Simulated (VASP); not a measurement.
Set up this calculation in VASP 6.6.1, as the native input.

```yaml
Task: single point
Functional: PBE
Potentials_or_basis: VASP PAW PBE potentials, release 64 (Mo_sv, Se)
Cutoff: 520 eV
k_mesh: 2 × 2 × 2, shifted
Occupations: gaussian, width 0.01 eV
Spin: no spin polarisation
Dipole_correction: no
Further_INCAR_settings: LREAL = Auto; ALGO = Normal; EDIFF = 1e-06; NBANDS = 187
```

The structure of Mo6Se13 (a cell with a defect) lies in POSCAR:

```
Mo6Se13
1.0
   -4.9814417626      4.7933945709     -7.4957540085
    6.6419223501      1.9173578284     -7.4957540085
   -1.6604805875     -6.7107523993     -7.4957540085
Mo Se
12 26
Direct
    0.8741574106      0.9479852514      0.1775465696
    0.4095237129      0.5621619542      0.0280035644
    0.1767847135      0.8732010734      0.9495867540
    0.7182258862      0.4871602345      0.7944542929
    0.0237004158      0.4126189490      0.5633698668
    0.6406081391      0.2566874247      0.1025448499
    0.9486986960      0.1790696775      0.8720720400
    0.4835599416      0.7955550447      0.7204061141
    0.2570935062      0.1050214987      0.6374060954
    0.7957406001      0.7152462520      0.4885856888
    0.3347395349      0.3342021386      0.3306308674
    0.5665599602      0.0220214800      0.4109396601
    0.3612693956      0.8997309340      0.5151155494
    0.1301599030      0.2108247953      0.4357319736
    0.6723632568      0.8203473582      0.2840060568
    0.4404878657      0.1283660934      0.2086828776
    0.9762015348      0.7492918997      0.0510573134
    0.2818858197      0.6686214414      0.8262094107
    0.8972111596      0.5146630733      0.3646765151
    0.2108303613      0.4356726980      0.1300476887
    0.7456485527      0.0548520700      0.9768342955
    0.5163905316      0.3614496802      0.8994947066
    0.0548367238      0.9789494042      0.7437507088
    0.5899045549      0.5932982623      0.5943340196
    0.8229881417      0.2841100912      0.6702366854
    0.5101363790      0.0485979174      0.6639825328
    0.2787333829      0.3593538899      0.5843289047
    0.8208923514      0.9689442893      0.4325795367
    0.5885710504      0.2764327093      0.3567772800
    0.1251250806      0.8980248991      0.1996625628
    0.4304827508      0.8171949213      0.9747385052
    0.0458164089      0.6635866191      0.5134095145
    0.3595633606      0.5842779474      0.2789712344
    0.8940433835      0.2031443719      0.1252041064
    0.6646828335      0.5098194910      0.0478895374
    0.2029311262      0.1270325889      0.8918173247
    0.7379711709      0.7413926647      0.7424172043
    0.9713579526      0.4325049220      0.8185289873
```

This cell differs from its parent crystal: atoms taken out, then relaxed in part.

One way to write it, as run:

INCAR

```
PREC = Accurate ; ENCUT = 520
EDIFF = 1E-6 ; ISMEAR = 0
SIGMA = 0.01 ; LREAL = Auto
LASPH = True ; NELM = 80
ALGO = Normal ; ISIF = 2
LWAVE = False ; LCHARG = False
GGA = PE ; NBANDS = 187
LUSENCCL = False
```

KPOINTS

```
Automatic mesh
0
Gamma
  2 2 2
  0.5 0.5 0.5
```

Potentials or basis: VASP PAW PBE potentials, release 64 (Mo_sv, Se).

Launch:

```console
$ cat potpaw_PBE.64/Mo_sv/POTCAR potpaw_PBE.64/Se/POTCAR > POTCAR
$ mpirun -np 1 vasp_std > vasp.out
```

Results of the run:

- Pressure: 0.3 GPa
- Largest force: 0.034 eV/Å
- Band gap on the k mesh: 0.06 eV

Caveat: the cell differs from its parent crystal (atoms taken out, then relaxed in part).

Run time: 2.1 min on 1 × NVIDIA H100 80GB with 1 thread of AMD EPYC 7R13 Processor (Zen 3), with other jobs on the host, peak memory 1.8 GiB.
